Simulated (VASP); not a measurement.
# SnS2 in VASP: single point with PBE+D3(BJ)

Aim: the single point of SnS2 with PBE+D3(BJ).

Everything below comes from runs of VASP 6.6.1. Logs are shortened: lines on timing, memory, paths and dates and some standing lists are left out, and cuts for length are marked.

## Step 1: The cell of the first run

The cell holds a slab with vacuum, 3 atoms: a = 3.641 Å, b = 3.641 Å, c = 24.040 Å, α = 90.00°, β = 90.00°, γ = 120.00°.

## Step 2: Single point, PBE+D3(BJ)

The input, INCAR:

```
ALGO = Normal
DIPOL = 0.5 0.5 0.379
EDIFF = 1E-6
ENCUT = 400
GGA = PE
GGA_COMPAT = F
IDIPOL = 3
ISIF = 2
ISMEAR = 0
IVDW = 12
LASPH = T
LCHARG = T
LDIPOL = T
LELF = T
LREAL = F
LVACPOTAV = T
LVHAR = T
LWAVE = F
NBANDS = 20
NELM = 120
NELMDL = -8
PREC = Accurate
SIGMA = 0.04
```

The input, KPOINTS:

```
k-points
0
Gamma
  12 12 1
```

The input, POSCAR:

```
SnS2
1.0
    3.6411310095      0.0000000000      0.0000000000
   -1.8205655048      3.1533119527      0.0000000000
    0.0000000000      0.0000000000     24.0400000000
S Sn
2 1
Direct
    0.3333333333      0.6666666667      0.3174010912
    0.6666666667      0.3333333333      0.4413509604
    0.0000000000      0.0000000000      0.3794163797
```

Potentials or basis: VASP PAW PBE potentials, release 64 (S, Sn_d).

Command:

```sh
> cat potpaw_PBE.64/S/POTCAR potpaw_PBE.64/Sn_d/POTCAR > POTCAR
> mpirun -np 1 vasp_std > vasp.out
```

OUTCAR:

```text
EDIFF = 1E-6
   ENCUT = 400
   GGA = PE
   ISIF = 2
   ISMEAR = 0
   IVDW = 12
   LASPH = T
   LREAL = F
   NELM = 120
   NELMDL = -8
   PREC = Accurate
 IVDW          = 12

 ion  position               nearest neighbor table
   1  0.333  0.667  0.317-   3 2.58   3 2.58   3 2.58
   2  0.667  0.333  0.441-   3 2.58   3 2.58   3 2.58
   3  0.000  0.000  0.379-   2 2.58   2 2.58   2 2.58   1 2.58   1 2.58   1 2.58

  LATTYP: Found a hexagonal cell.
 ALAT       =     3.6411310095
 C/A-ratio  =     6.6023441445

  Lattice vectors:

 A1 = (   3.6411310095,   0.0000000000,   0.0000000000)
 A2 = (  -1.8205655048,   3.1533119527,   0.0000000000)
 A3 = (   0.0000000000,   0.0000000000,  24.0400000000)

Analysis of symmetry for initial positions (statically):
=====================================================================
 Subroutine PRICEL returns:
 Original cell was already a primitive cell.

 Routine SETGRP: Setting up the symmetry group for a
 hexagonal supercell.

 Subroutine GETGRP returns: Found  6 space group operations
 (whereof  6 operations were pure point group operations)
 out of a pool of 24 trial point group operations.

The static configuration has the point symmetry C_3v.

Analysis of symmetry for dynamics (positions and initial velocities):
=====================================================================
 Subroutine PRICEL returns:
 Original cell was already a primitive cell.

 Routine SETGRP: Setting up the symmetry group for a
 hexagonal supercell.

 Subroutine GETGRP returns: Found  6 space group operations
 (whereof  6 operations were pure point group operations)
 out of a pool of 24 trial point group operations.

The dynamic configuration has the point symmetry C_3v.

 Subroutine INISYM returns: Found  6 space group operations
 (whereof  6 operations are pure point group operations),
 and found     1 'primitive' translations

----------------------------------------------------------------------------------------

                                     Primitive cell

  volume of cell :     276.0182

  direct lattice vectors                    reciprocal lattice vectors
     3.641131010  0.000000000  0.000000000     0.274639939  0.158563443  0.000000000
    -1.820565505  3.153311953  0.000000000     0.000000000  0.317126886  0.000000000
     0.000000000  0.000000000 24.040000000     0.000000000  0.000000000  0.041597338

  length of vectors
     3.641131010  3.641131009 24.040000000     0.317126886  0.317126886  0.041597338

  position of ions in fractional coordinates (direct lattice)
     0.333333333  0.666666667  0.317401091
     0.666666667  0.333333333  0.441350960
     0.000000000  0.000000000  0.379416380

  ion indices of the primitive-cell ions
   primitive index   ion index
                 1           1
                 2           2
                 3           3

----------------------------------------------------------------------------------------

 KPOINTS: k-points

Automatic generation of k-mesh.
 Grid dimensions read from file:
 generate k-points for:   12   12    1

 Generating k-lattice:

  Cartesian coordinates                     Fractional coordinates (reciprocal lattice)
     0.022886662  0.013213620  0.000000000     0.083333333  0.000000000  0.000000000
     0.000000000  0.026427240  0.000000000     0.000000000  0.083333333  0.000000000
     0.000000000  0.000000000  0.041597338     0.000000000  0.000000000  1.000000000

  Length of vectors
     0.026427240  0.026427240  0.041597338

  Shift w.r.t. Gamma in fractional coordinates (k-lattice)
     0.000000000  0.000000000  0.000000000

 Subroutine IBZKPT returns following result:
 ===========================================

 Found     19 irreducible k-points:

 Following reciprocal coordinates:
            Coordinates               Weight
  0.000000  0.000000  0.000000      1.000000
  0.083333  0.000000  0.000000      6.000000
  0.166667  0.000000  0.000000      6.000000
  0.250000  0.000000  0.000000      6.000000
  0.333333  0.000000  0.000000      6.000000
  0.416667  0.000000  0.000000      6.000000
[... 11 lines left out ...]
  0.333333  0.250000  0.000000     12.000000
  0.333333  0.333333  0.000000      2.000000
   k-points           NKPTS =     19   k-points in BZ     NKDIM =     19   number of bands    NBANDS=     20
   number of dos      NEDOS =    301   number of ions     NIONS =      3
   total plane-waves  NPLWV =  92160
   dimension x,y,z NGX =    24 NGY =   24 NGZ =  160
   dimension x,y,z NGXF=    48 NGYF=   48 NGZF=  320
   ions per type =               2   1
   NGX,Y,Z   is equivalent  to a cutoff of  10.96, 10.96, 11.06 a.u.
   NGXF,Y,Z  is equivalent  to a cutoff of  21.92, 21.92, 22.13 a.u.
 SYSTEM =  unknown system
   PREC   = accura    normal or accurate (medium, high low for compatibility)
   ISTART =      0    job   : 0-new  1-cont  2-samecut
   ICHARG =      2    charge: 1-file 2-atom 10-const
   ISPIN  =      1    spin polarized calculation?
   LNONCOLLINEAR =      F non collinear calculations
   LSORBIT =      F    spin-orbit coupling
   LASPH  =      T    aspherical Exc in radial PAW
   ENCUT  =  400.0 eV  29.40 Ry    5.42 a.u.   5.94  5.94 39.20*2*pi/ulx,y,z
   NELM   =    120;   NELMIN=  2; NELMDL= -8     # of ELM steps
   EDIFF  = 0.1E-05   stopping-criterion for ELM
   LREAL  =      F    real-space projection
   EDIFFG = 0.1E-04   stopping-criterion for IOM
   NSW    =      0    number of steps for IOM
   IBRION =     -1    ionic relax: 0-MD 1-quasi-New 2-CG
   NFREE  =      0    steps in history (QN), initial steepest desc. (CG)
   ISIF   =      2    stress and relaxation
   ISYM   =      2    0-nonsym 1-usesym 2-fastsym
   POTIM  = 0.5000    time-step for ionic-motion
   TEBEG  =    0.0;   TEEND  =   0.0 temperature during run
   PSTRESS=    0.0 pullay stress
   NELECT =      26.0000    total number of electrons
   NUPDOWN=      -1.0000    fix difference up-down
   EMIN   =  10.00;   EMAX   =-10.00  energy-range for DOS
   EFERMI =   0.00;   METHOD = LEGACY
   ISMEAR =     0;   SIGMA  =   0.04  broadening in eV -4-tet -1-fermi 0-gaus
   EFERMI_NEDOS =   21; number of points for ismear=-14 and -15
   IALGO  =     38    algorithm
   IMIX   =      4    mixing-type and parameters
     AMIX     =   0.40;   BMIX     =  1.00
     AMIX_MAG =   1.60;   BMIX_MAG =  1.00
  volume/ion in A,a.u.               =      92.01       620.89
  Fermi-wavevector in a.u.,A,eV,Ry     =   0.744881  1.407620  7.549155  0.554847
  Thomas-Fermi vector in A             =   1.840337
   LORBIT       =      0    0 simple, 1 ext, 2 COOP (PROOUT), +10 PAW based schemes
   GGA     = PE    functional components
   LHFCALC =     F    Hartree Fock is set to
   AEXX    =    0.0000 exact exchange contribution
   IVDW    =    12    specifies the selected vdW correction
   LEPSILON=     F    determine dielectric tensor
   LRPA    =     F    only Hartree local field effects (RPA)
 non-spin polarized calculation
 Gauss-broadening in eV      SIGMA  =   0.04
  energy-cutoff  :      400.00
  volume of cell :      276.02
 maximum number of plane-waves:      5070
 NGX is ok and might be reduce to    24
   NGX = 11   NGY = 11   NGZ = 79

 number of electron      25.9999994 magnetization

 dipolmoment           0.000000      0.000000     -0.000352 electrons x Angstroem

 Free energy of the ion-electron system (eV)
  ---------------------------------------------------
  ext. energy  EPLUGINS =         0.00000000
  ---------------------------------------------------
  free energy    TOTEN  =       -13.19595158 eV

  energy without entropy =      -13.19595158  energy(sigma->0) =      -13.19595158

 E-fermi :  -3.7104     XC(G=0):  -2.7881

 val. band max:       -3.9388840368   @ k =   0.1667   0.0000   0.0000
 cond. band min:      -2.3709773950   @ k =   0.5000   0.0000   0.0000
 fundamental gap:      1.5679066418
 Fermi energy:        -3.7104260632

 k-point     1 :       0.0000    0.0000    0.0000
  band No.  band energies     occupation
      1     -24.7346      2.00000
      2     -24.7346      2.00000
      3     -24.6881      2.00000
      4     -24.6627      2.00000
      5     -24.6627      2.00000
      6     -17.4426      2.00000
[... 12 lines left out ...]
     19       2.4033      0.00000
     20       2.9785      0.00000

 k-point     2 :       0.0833    0.0000    0.0000
  band No.  band energies     occupation
      1     -24.7385      2.00000
      2     -24.7300      2.00000
      3     -24.6849      2.00000
      4     -24.6659      2.00000
      5     -24.6627      2.00000
      6     -17.3648      2.00000
[... 12 lines left out ...]
     19       2.5851      0.00000
     20       3.1076      0.00000

 k-point     3 :       0.1667    0.0000    0.0000
  band No.  band energies     occupation
      1     -24.7509      2.00000
      2     -24.7186      2.00000
      3     -24.6785      2.00000
      4     -24.6709      2.00000
      5     -24.6616      2.00000
      6     -17.1355      2.00000
[... 12 lines left out ...]
     19       2.9996      0.00000
     20       3.4530      0.00000

 k-point     4 :       0.2500    0.0000    0.0000
  band No.  band energies     occupation
      1     -24.7697      2.00000
      2     -24.7065      2.00000
      3     -24.6861      2.00000
      4     -24.6592      2.00000
      5     -24.6567      2.00000
      6     -16.7698      2.00000
[... 314 lines left out ...]
 k-point    18 :       0.3333    0.2500    0.0000
  band No.  band energies     occupation
      1     -24.7736      2.00000
      2     -24.7328      2.00000
      3     -24.6789      2.00000
      4     -24.6550      2.00000
      5     -24.6337      2.00000
      6     -15.3101      2.00000
[... 12 lines left out ...]
     19       5.2551      0.00000
     20       5.5267      0.00000

 k-point    19 :       0.3333    0.3333    0.0000
  band No.  band energies     occupation
      1     -24.7539      2.00000
      2     -24.7536      2.00000
      3     -24.6652      2.00000
      4     -24.6652      2.00000
      5     -24.6362      2.00000
      6     -15.0586      2.00000
[... 12 lines left out ...]
     19       5.3562      0.00000
     20       5.3633      0.00000

------------------------ aborting loop because EDIFF is reached ----------------------------------------

 vacuum level on the upper side and lower side of the slab       (xc-potential included)        -0.138        -0.134

 Edisp (eV)   -0.70490

 E8    (eV) :    -0.3091

  FORCE on cell =-STRESS in cart. coord.  units (eV):
  Direction    XX          YY          ZZ          XY          YZ          ZX
  --------------------------------------------------------------------------------------
  -------------------------------------------------------------------------------------
  Total       0.40086     0.40086     0.02854    -0.00000     0.00000     0.00000
  in kB       2.32684     2.32684     0.16567    -0.00000     0.00000     0.00000
  external pressure =        1.61 kB  Pullay stress =        0.00 kB

 VOLUME and BASIS-vectors are now :
 -----------------------------------------------------------------------------
  energy-cutoff  :      400.00
  volume of cell :      276.02
      direct lattice vectors                 reciprocal lattice vectors
     3.641131010  0.000000000  0.000000000     0.274639939  0.158563443  0.000000000
    -1.820565505  3.153311953  0.000000000     0.000000000  0.317126886  0.000000000
     0.000000000  0.000000000 24.040000000     0.000000000  0.000000000  0.041597338

 POSITION                                       TOTAL-FORCE (eV/Angst)
 -----------------------------------------------------------------------------------
     -0.00000      2.10221      7.63032         0.000000     -0.000000     -0.009940
      1.82057      1.05110     10.61008        -0.000000     -0.000000      0.029006
      0.00000      0.00000      9.12117        -0.000000      0.000000     -0.019065
 -----------------------------------------------------------------------------------
    total drift:                                0.000000      0.000000     -0.000495

  FREE ENERGIE OF THE ION-ELECTRON SYSTEM (eV)
  ---------------------------------------------------
  free  energy   TOTEN  =       -13.9008482792 eV

  energy  without entropy=      -13.9008482792  energy(sigma->0) =      -13.90084828

 vacuum level on the upper side and lower side of the slab         2.765         2.771
```

It took 2.5 min on 1 thread of Intel Xeon 8481C, shared host; peak memory 0.32 GiB.

Results:

```yaml
Free_energy: -13.9008 eV
Largest_force: 0.029 eV/Å
Band_gap_on_the_k_mesh: 1.57 eV (least direct gap 1.84 eV)
Dispersion_energy_per_atom: -0.235 eV
Ionisation_potential_of_the_upper_face: 6.70 eV
```

Forces on the atoms (eV/Å):
```
S    0.000  0.000 -0.010
S    0.000  0.000  0.029
Sn   0.000  0.000 -0.019
```

Caveat: spin-orbit coupling is left out, which moves the levels of the heavy elements.
